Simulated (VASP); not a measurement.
Write the native input for VASP 6.6.1 that does the following.

* Task: single point
* Functional: r2SCAN
* Potentials or basis: VASP PAW PBE potentials, release 64 (Cd, Sb, Si)
* Cutoff: 550 eV
* k mesh: 4 × 4 × 4
* Occupations: fermi-dirac, width 0.02 eV
* Spin: no spin polarisation
* Dipole correction: no
* Further INCAR settings: ALGO = Normal; EDIFF = 1e-06; NBANDS = 21

CdSiSb2:

```
Cd Sb Si
1.0
     4.34621    0.00000    0.00000
     0.00000    4.34621    0.00000
     0.00000    0.00000    6.46204
Cd Sb Si
1 2 1
Direct
  0.00000 0.00000 0.00000
  0.00000 0.50000 0.26717
  0.50000 0.00000 0.73283
  0.50000 0.50000 0.50000
```

The input as run:

POSCAR

```
CdSiSb2
1.0
    4.3462136376      0.0000000000      0.0000000000
    0.0000000000      4.3462136376      0.0000000000
    0.0000000000      0.0000000000      6.4620353499
Cd Sb Si
1 2 1
Direct
    0.0000000000      0.0000000000      0.0000000000
    0.0000000000      0.5000000000      0.2671719476
    0.5000000000      0.0000000000      0.7328280524
    0.5000000000      0.5000000000      0.5000000000
```

INCAR.step1

```
PREC = Accurate
ENCUT = 550
ISMEAR = -1
SIGMA = 0.02
LREAL = False
LASPH = True
NELM = 120
NBANDS = 21
GGA = PE
ALGO = Normal
EDIFF = 1E-5
LWAVE = True
LCHARG = False
GGA_COMPAT = False
```

INCAR.step2

```
PREC = Accurate
ENCUT = 550
EDIFF = 1E-6
ISMEAR = -1
SIGMA = 0.02
LREAL = False
LASPH = True
NELM = 120
ALGO = Normal
ISIF = 2
LWAVE = False
LCHARG = False
METAGGA = R2SCAN
LMIXTAU = True
NBANDS = 21
ISTART = 1
GGA_COMPAT = False
```

KPOINTS

```
regular mesh
0
Gamma
  4 4 4
```

Potentials or basis: VASP PAW PBE potentials, release 64 (Cd, Sb, Si).

The run is started by

```sh
$ cat potpaw_PBE.64/Cd/POTCAR potpaw_PBE.64/Sb/POTCAR potpaw_PBE.64/Si/POTCAR > POTCAR
$ cp INCAR.step1 INCAR
$ mpirun -np 1 vasp_std > vasp.out
$ cp INCAR.step2 INCAR
$ mpirun -np 1 vasp_std > vasp.out
```

Results of the run:

```yaml
Pressure: 0.3 GPa
Largest_force: 0.013 eV/Å
Band_gap_on_the_k_mesh: zero (bands 13 and 14 overlap by 0.33 eV)
```

Caveat: the k points lie up to 0.36 Å⁻¹ apart; semilocal functionals underestimate gaps, and a narrow one can read as zero; the PAW data sets were made with another functional, which shifts forces and pressure a little; spin-orbit coupling is left out, which moves the levels of the heavy elements.

Wall time 2.6 min on 1 thread of Intel Xeon 8481C, on a shared host, peak memory 0.28 GiB.
